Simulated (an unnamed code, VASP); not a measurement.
## One calculation of Si, two programs

```xyz
2
Lattice="0.0414 2.7504 2.7504 2.7504 0.0414 2.7504 2.7504 2.7504 0.0414" Properties=species:S:1:pos:R:3 pbc="T T T"
Si    0.0052    0.0052    0.0052
Si    1.3804    1.3804    1.3804
```

Change from the starting cell: strained cell.

Alike in both runs: functional PBEsol; k mesh 9 × 9 × 9; occupations gaussian, width 0.02 eV; no spin polarisation.

The unnamed code relaxed the structure, and its values are those at the end. VASP's run is a single point on that final structure, the one shown.

|  | VASP | unnamed code |
| --- | --- | --- |
| version | VASP 6.6.1 | unnamed code |
| potentials or method | VASP PAW PBE potentials, release 64 (Si) | scalar-relativistic, plane waves, PAW |
| plane-wave cutoff (eV) | 500 | 600 |
| valence electrons in the cell | 8 | 8 |

|  | VASP | unnamed code | unnamed code less VASP |
| --- | --- | --- | --- |
| gap on the k mesh at the Fermi level (eV) | 0.40 | 0.40 | +0.006 |
| least direct gap on the mesh (eV) | 2.19 | 2.20 | +0.002 |
| pressure (GPa) | -1.2 | -1.3 | -0.11 |

VASP's potentials were made for PBE, not for PBEsol. The unnamed code's warnings: stress scf threshold loose.

Time and hardware:

|  | unnamed code | VASP |
| --- | --- | --- |
| wall time | 3.5 s | not given |
| run on | 4 threads | 1 core |
| processor | Intel Xeon Platinum 8259CL (Skylake/Cascade Lake) | Intel Xeon 8259CL |
| launch command | `dft run input.yaml --threads 4 --pin off --max-ram 8192MiB --backend cpu --events-out ev --progress --plain --runs-dir out` | `mpirun -np 1 vasp_std > vasp.out` |

Each run was timed once on a shared host, so it is rough. The unnamed code's time covers its whole relaxation, of 3 steps. The unnamed code was a development build.
